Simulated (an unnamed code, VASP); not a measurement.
# One calculation of Al3Ga2P5, two programs

```xyz
10
Lattice="0.0003 -3.9141 0.0000 3.9131 -0.0003 0.0007 -1.9568 1.9618 13.6563" Properties=species:S:1:pos:R:3 pbc="T T T"
Al    0.0010    0.0054    5.4638
Al    1.9569   -1.9554    8.1932
Al   -0.0023   -0.0010    0.0002
Ga    1.9561   -1.9574    2.7322
Ga    0.0013    0.0042   10.9254
P     1.9576    0.0001    4.1056
P     0.0002   -1.9519    6.8283
P     1.9577    0.0015    9.5514
P    -0.0016   -1.9528   12.2990
P    -0.0004   -1.9579    1.3570
```

Change from the starting cell: cell x1, atoms moved at random (sigma 0.05 Å) and cell strained at random (1.5 %), then relaxed without symmetry.

Alike in both runs: functional PBE; k mesh 4 × 4 × 4; occupations gaussian, width 0.1 eV; no spin polarisation.

The unnamed code relaxed the structure, and its values are those at the end. VASP's run is a single point on that final structure, the one shown.

|  | VASP | unnamed code |
| --- | --- | --- |
| version | VASP 6.6.1 | unnamed code |
| potentials or method | VASP PAW PBE potentials, release 64 (Al, Ga_d, P) | scalar-relativistic, plane waves, PAW |
| plane-wave cutoff (eV) | 520 | 420 |
| valence electrons in the cell | 60 | 60 |

The unnamed code gave:

* gap on the k mesh at the Fermi level (eV): 1.60
* least direct gap on the mesh (eV): 1.60
* pressure (GPa): 0.0
* rms of the force components (eV/Å): 0.003

Task: What did VASP give for the same quantities?

Result: gap on the k mesh at the Fermi level (eV): 1.60; least direct gap on the mesh (eV): 1.60; pressure (GPa): -0.1; rms of the force components (eV/Å): 0.004.

The functional is the same, so the differences come from potentials, cutoffs and numerics.

How long it took:

- unnamed code: 79 s of wall time on 4 threads of an Intel Xeon at 2.5 GHz (Skylake/Cascade Lake), started by `dft run input.yaml --threads 4 --pin off --max-ram 8192MiB --backend cpu --events-out ev --progress --plain --runs-dir out`.

Each run was timed once on a host shared with other jobs, which can slow it. The unnamed code's time covers its whole relaxation, of 5 steps. The unnamed code was a development build. These times show the scale of the cost.
